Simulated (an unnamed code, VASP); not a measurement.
GaSb in VASP and in the unnamed code

File INCAR:

```
SYSTEM = GaSb
PREC     = Accurate       ! precision mode
ENCUT    = 500            ! plane-wave cutoff, eV
EDIFF    = 1E-7           ! SCF threshold, eV
ISMEAR   = 0              ! smearing method
SIGMA    = 0.1            ! smearing width, eV
LREAL    = .FALSE.        ! projectors in reciprocal space
LASPH    = .TRUE.         ! aspherical terms in the spheres
NELM     = 120            ! most SCF steps
ALGO     = Normal         ! electronic algorithm
ISIF     = 3              ! what is computed and relaxed
LWAVE    = .FALSE.        ! write WAVECAR
LCHARG   = .FALSE.        ! write CHGCAR
GGA      = PE             ! functional
IBRION   = 2              ! ionic algorithm
NSW      = 80             ! ionic steps
EDIFFG   = -0.01          ! ionic threshold
GGA_COMPAT= .FALSE.      
NELMIN   = 4
```

KPOINTS

```
regular mesh
0
G
  10 10 10
  0 0 0
```

Contents of POSCAR:

```
GaSb
1.0
    4.6375825458      0.0000000000      0.0000000000
    0.0000000000      4.6375825458      0.0000000000
    0.0000000000      0.0000000000      4.6747893442
Ga Sb
2 2
Direct
    0.5000000000      0.5000000000      0.0000000000
    0.0000000000      0.0000000000      0.0000000000
    0.5000000000      0.0000000000      0.3939099258
    0.0000000000      0.5000000000      0.6060900742
```

Input for the unnamed code:

```yaml
crystal:
  lattice:
    - [4.6375825458, 0.0, 0.0]
    - [0.0, 4.6375825458, 0.0]
    - [0.0, 0.0, 4.6747893442]
  atoms:
    - { symbol: Ga, position: [0.5, 0.5, 0.0] }
    - { symbol: Ga, position: [0.0, 0.0, 0.0] }
    - { symbol: Sb, position: [0.5, 0.0, 0.3939099258] }
    - { symbol: Sb, position: [0.0, 0.5, 0.6060900742] }
basis:
  ecutwfc: 420
kpoints:
  mp_grid: { grid: [10, 10, 10] }
hamiltonian:
  xc: pbe
scf:
  occupations: { method: gaussian, width: 0.1 }
output:
  forces: true
  stress: true
  eigenvalues: true
relax:
  adjacent_minimum: "off"
  f_tol: 0.01
  max_steps: 60
  cell: { stress_tol: 0.1 }
```

Alike in both runs: task relaxation of cell and atoms; functional PBE; k mesh 10 × 10 × 10; occupations gaussian, width 0.1 eV; no spin polarisation.

|  | VASP | unnamed code |
| --- | --- | --- |
| version | VASP 6.6.1 | unnamed code |
| potentials or method | VASP PAW PBE potentials, release 64 (Ga_d, Sb) | scalar-relativistic, plane waves, PAW |
| plane-wave cutoff (eV) | 500 | 420 |
| valence electrons in the cell | 36 | 56 |

The unnamed code gave:

| Item | Value |
| --- | --- |
| gap on the k mesh at the Fermi level, each at its own relaxed structure (eV) | none |
| relaxed volume (Å³/atom) | 25.79 |
| relaxed length of the cell vector where the two differ most in proportion (Å) | 4.997 |

**Question.** Estimate VASP's values.

**Answer.** gap on the k mesh at the Fermi level, each at its own relaxed structure (eV): none; relaxed volume (Å³/atom): 25.76; relaxed length of the cell vector where the two differ most in proportion (Å): 4.975.

A gap of «none» marks a metal or a gap that the smearing closes. VASP's potentials hold 36 valence electrons a cell and the unnamed code's 56, so a difference there can come from the potentials and not from the codes.

Spin-orbit coupling is off throughout.

Time and hardware:

- unnamed code: 214 s of wall time on 1 thread of an Intel Xeon Platinum 8259CL (Skylake/Cascade Lake), started by `dft run input.yaml --threads 1 --pin off --max-ram 2560MiB --backend cpu --events-out ev --progress --plain --runs-dir out`.

Each time is that of a single run on a host shared with other jobs, which can slow it. The unnamed code's time covers its whole relaxation, of 7 steps. The unnamed code was a development build.
